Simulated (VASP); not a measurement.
Here is a VASP 6.6.1 calculation.

INCAR

```
ALGO     = Normal         # electronic algorithm
EDIFF    = 1E-8           # SCF threshold, eV
ENCUT    = 520            # plane-wave cutoff, eV
GGA      = PE             # functional
ISIF     = 2              # what is computed and relaxed
ISMEAR   = -1             # smearing method
LASPH    = True           # aspherical terms in the spheres
LCHARG   = False          # write CHGCAR
LEFG     = True         
LREAL    = False          # projectors in reciprocal space
LWAVE    = False          # write WAVECAR
NBANDS   = 12             # bands
NELM     = 80             # most SCF steps
PREC     = Accurate       # precision mode
SIGMA    = 0.08           # smearing width, eV
```

The input KPOINTS:

```
k-points
0
Gamma
  12 12 12
```

Contents of POSCAR:

```
Au
1.0
    2.8017295221      0.0000000000      0.0000000000
    0.0000000000      2.8017295221      0.0000000000
    0.0000000000      0.0000000000      2.8017295221
Au
1
Direct
    0.0000000000      0.0000000000      0.0000000000
```

Potentials or basis: VASP PAW PBE potentials, release 64 (Au).

Launch:

```sh
$ cat potpaw_PBE.64/Au/POTCAR > POTCAR
$ mpirun -np 1 vasp_std > vasp.out
```

Q: Estimate the pressure.

A: -5.3 GPa.

Caveat: without QUAD_EFG the Cq values of the log hold for a quadrupole moment of 1 mb, not for the nuclei.

The VASP run behind this took 23 s of wall time on one MPI rank of Intel Xeon 8259CL. The host was shared, so the time is rough.
